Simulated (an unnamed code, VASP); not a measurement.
## Ca in VASP and in the unnamed code

```
Ca
1.0
    -2.24426    2.24426    2.08880
     2.24426   -2.24426    2.08880
     2.24426    2.24426   -2.08880
Ca
1
Cartesian
  0.0000 0.0000 0.0000
```

Alike in both runs: functional PBE; k mesh 18 × 18 × 18; occupations gaussian, width 0.1 eV; no spin polarisation.

The unnamed code relaxed the structure, and its values are those at the end. VASP's run is a single point on that final structure, the one shown.

```csv
,VASP,unnamed code
version,VASP 6.6.1,unnamed code
potentials or method,"VASP PAW PBE potentials, release 64 (Ca_sv)","scalar-relativistic, plane waves, PAW"
plane-wave cutoff (eV),520,420
valence electrons in the cell,10,10
```

|  | VASP | unnamed code | unnamed code less VASP |
| --- | --- | --- | --- |
| gap on the k mesh at the Fermi level (eV) | none | none | - |
| pressure (GPa) | 0.0 | 0.0 | 0.00 |

A gap of «none» marks a metal or a gap that the smearing closes. With one functional, cell and mesh, what is left measures potentials, basis and numerics.
